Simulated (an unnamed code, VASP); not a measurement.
Two plane-wave programs on ZrB

```
Zr B
1.0
     0.00000    2.32500    2.32500
     2.32500    0.00000    2.32500
     2.32500    2.32500    0.00000
Zr B
1 1
Direct
  0.00000 0.00000 0.00000
  0.50000 0.50000 0.50000
```

Alike in both runs: task relaxation of cell and atoms; functional BLYP; k mesh 10 × 10 × 10; occupations fermi-dirac, width 0.05 eV; no spin polarisation.

```csv
,VASP,unnamed code
version,VASP 6.6.1,unnamed code
potentials or method,"VASP PAW PBE potentials, release 64 (Zr_sv, B)",unnamed-code PAW
plane-wave cutoff (eV),600,420
valence electrons in the cell,15,15
```

The unnamed code gave:

- gap on the k mesh at the Fermi level, each at its own relaxed structure (eV): none
- relaxed volume (Å³/atom): 15.27
- relaxed length of the cell vector where the two differ most in proportion (Å): 3.508

Q: What did VASP give for the same quantities?

A: gap on the k mesh at the Fermi level, each at its own relaxed structure (eV): none; relaxed volume (Å³/atom): 15.30; relaxed length of the cell vector where the two differ most in proportion (Å): 3.511.

VASP's potentials were made for PBE, not for BLYP. A gap of «none» marks a metal or a gap that the smearing closes.

Noted on VASP's run: the volume moved by over 15 %. Noted on the unnamed code's run: the volume moved by over 15 %; the plane-wave basis is chosen anew once the cell has moved, so the energies of steps on either side of that aren't comparable.

Run times:

- unnamed code: 6.4 s of wall time on 2 threads of an Intel Xeon Platinum 8259CL (Skylake/Cascade Lake), started by `dft run input.yaml --threads 2 --pin off --max-ram 5632MiB --backend cpu --events-out ev --progress --plain --runs-dir out`.

Each time is that of a single run on a host shared with other jobs, which can slow it. The unnamed code's time covers its whole relaxation, of 8 steps. The unnamed code was a development build.
